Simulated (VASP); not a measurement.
A run of VASP 6.6.1:

POSCAR

```
Br
1.0
    2.4962397257      0.0000000000      0.0000000000
   -1.2481198628      2.1618070164      0.0000000000
    0.0000000000      0.0000000000      4.3258098360
Br
2
Direct
    0.3333333333      0.6666666667      0.2500000000
    0.6666666667      0.3333333333      0.7500000000
```

File INCAR.step1:

```
ALGO = Normal
EDIFF = 1E-6
ENCUT = 400
GGA = PS
GGA_COMPAT = F
ISIF = 2
ISMEAR = -1
LASPH = T
LCHARG = T
LORBIT = 11
LREAL = F
LWAVE = F
NBANDS = 14
NEDOS = 2001
NELM = 120
PREC = Accurate
SIGMA = 0.1
```

The input KPOINTS.step1:

```
k-points
0
Gamma
  14 14 8
```

File INCAR.step2:

```
ALGO = Normal
EDIFF = 1E-6
ENCUT = 400
GGA = PS
GGA_COMPAT = F
ICHARG = 11
ISIF = 2
ISMEAR = -5
LASPH = T
LCHARG = F
LORBIT = 11
LREAL = F
LWAVE = F
NBANDS = 14
NEDOS = 2001
NELM = 120
PREC = Accurate
SIGMA = 0.1
```

Contents of KPOINTS.step2:

```
k-points
0
Gamma
  21 21 12
```

Potentials or basis: VASP PAW PBE potentials, release 64 (Br).

The run is started by

```console
$ cat potpaw_PBE.64/Br/POTCAR > POTCAR
$ cp INCAR.step1 INCAR
$ cp KPOINTS.step1 KPOINTS
$ mpirun -np 1 vasp_std > vasp.out
$ cp INCAR.step2 INCAR
$ cp KPOINTS.step2 KPOINTS
$ mpirun -np 1 vasp_std > vasp.out
```

Hardware: 1 thread of Intel Xeon 8481C, with other jobs on the host.

Problem. How long does it take, and how much memory?

Solution. Run time: 39 s on 1 thread of Intel Xeon 8481C, on a shared host, peak memory 0.17 GiB. Counts: k points 336.
